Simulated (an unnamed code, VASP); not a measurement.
# NaY: VASP beside the unnamed code

INCAR

```
SYSTEM = NaY
  PREC = Accurate
  ENCUT = 520
  EDIFF = 1E-6
  ISMEAR = 0
  SIGMA = 0.1
  LREAL = .False.
  LASPH = .True.
  NELM = 80
  ALGO = Normal
  ISIF = 2
  LWAVE = .False.
  LCHARG = .False.
  GGA = PE
  NBANDS = 26
```

Contents of KPOINTS:

```
regular mesh
0
Gamma
  4 6 4
  0 0 0
```

Contents of POSCAR:

```
NaY
1.0
    5.2032475397      0.0000000000      0.0000000000
    0.0000000000      3.4433255777      0.0000000000
    0.0000000000      0.0000000000      5.3125594628
Na Y
2 2
Direct
    0.7500000000      0.0000000000      0.6870000000
    0.2500000000      0.0000000000      0.3130000000
    0.7500000000      0.5000000000      0.1880000000
    0.2500000000      0.5000000000      0.8120000000
```

Input for the unnamed code:

```yaml
crystal:
  lattice:
    - [5.2032475397, 0.0, 0.0]
    - [0.0, 3.4433255777, 0.0]
    - [0.0, 0.0, 5.3125594628]
  atoms:
    - { symbol: Na, position: [0.75, 0.0, 0.687] }
    - { symbol: Na, position: [0.25, 0.0, 0.313] }
    - { symbol: "Y", position: [0.75, 0.5, 0.188] }
    - { symbol: "Y", position: [0.25, 0.5, 0.812] }
basis:
  ecutwfc: 420
kpoints:
  mp_grid: { grid: [4, 6, 4] }
hamiltonian:
  xc: pbe
scf:
  occupations: { method: gaussian, width: 0.1 }
  lower_state_search: "off"
output:
  forces: true
  stress: true
  eigenvalues: true
```

Alike in both runs: task single point; functional PBE; k mesh 4 × 6 × 4; occupations gaussian, width 0.1 eV; no spin polarisation.

|  | VASP | unnamed code |
| --- | --- | --- |
| version | VASP 6.6.1 | unnamed code |
| potentials or method | VASP PAW PBE potentials, release 64 (Na_pv, Y_sv) | scalar-relativistic, plane waves, PAW |
| plane-wave cutoff (eV) | 520 | 420 |
| valence electrons in the cell | 36 | 40 |

|  | VASP | unnamed code | unnamed code less VASP |
| --- | --- | --- | --- |
| gap on the k mesh at the Fermi level (eV) | none | none | - |
| pressure (GPa) | 12.3 | 12.3 | +0.03 |
| traceless stress, the component that is largest in VASP (GPa) | -1.65 | -1.62 | +0.032 |
| rms of the force components (eV/Å) | 0.046 | 0.047 | +0.0014 |

Atom by atom the forces differ by 0.001 eV/Å (rms over components). A gap of «none» marks a metal or a gap that the smearing closes. VASP's potentials hold 36 valence electrons a cell and the unnamed code's 40, so a difference there can come from the potentials and not from the codes.

Run times:

|  | VASP | unnamed code |
| --- | --- | --- |
| wall time | not given | 6 s |
| run on | 1 core | 1 thread |
| processor | Intel Xeon 8259CL | Intel Xeon Platinum 8259CL (Skylake/Cascade Lake) |
| launch command | `mpirun -np 1 vasp_std > vasp.out` | `dft run input.yaml --threads 1 --pin off --max-ram 2560MiB --backend cpu --events-out ev --progress --plain --runs-dir out` |

Each time is that of a single run on a host shared with other jobs, which can slow it. A time includes anything else that the run computed. The unnamed code was a development build. These times show the scale of the cost.
